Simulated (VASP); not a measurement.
A run of VASP 6.6.1:

Contents of INCAR:

```
ALGO     = Normal         # electronic algorithm
DIPOL    = 0.5 0.5 0.500
EDIFF    = 1E-6           # SCF threshold, eV
ENCUT    = 400            # plane-wave cutoff, eV
GGA      = PE             # functional
GGA_COMPAT= False        
IDIPOL   = 3            
ISIF     = 2              # what is computed and relaxed
ISMEAR   = 0              # smearing method
IVDW     = 12             # dispersion correction
LASPH    = True           # aspherical terms in the spheres
LCHARG   = False          # write CHGCAR
LDIPOL   = True         
LREAL    = False          # projectors in reciprocal space
LWAVE    = False          # write WAVECAR
NBANDS   = 18             # bands
NELM     = 120            # most SCF steps
NELMDL   = -8           
PREC     = Accurate       # precision mode
SIGMA    = 0.02           # smearing width, eV
```

File KPOINTS:

```
k-points
0
Gamma
  9 9 1
```

The input POSCAR:

```
PdSeS
1.0
    3.7390000000      0.0000000000      0.0000000000
   -1.8695000000      3.2380689848      0.0000000000
    0.0000000000      0.0000000000     32.0000000000
Pd S Se
1 1 1
Direct
    0.0000000000      0.0000000000      0.5013468548
    0.3333333333      0.6666666667      0.5377385532
    0.6666666667      0.3333333333      0.4608010532
```

Potentials or basis: VASP PAW PBE potentials, release 64 (Pd, S, Se).

The run is started by

```sh
$ cat potpaw_PBE.64/Pd/POTCAR potpaw_PBE.64/S/POTCAR potpaw_PBE.64/Se/POTCAR > POTCAR
$ mpirun -np 1 vasp_std > vasp.out
```

Hardware: 1 thread of AMD EPYC (Zen 4), on a shared host.

Question: How long does it take, and how much memory?

Answer: Run time: 2.1 min on 1 thread of AMD EPYC (Zen 4), on a shared host, peak memory 0.34 GiB. Counts: scf iterations 27, k points 12.
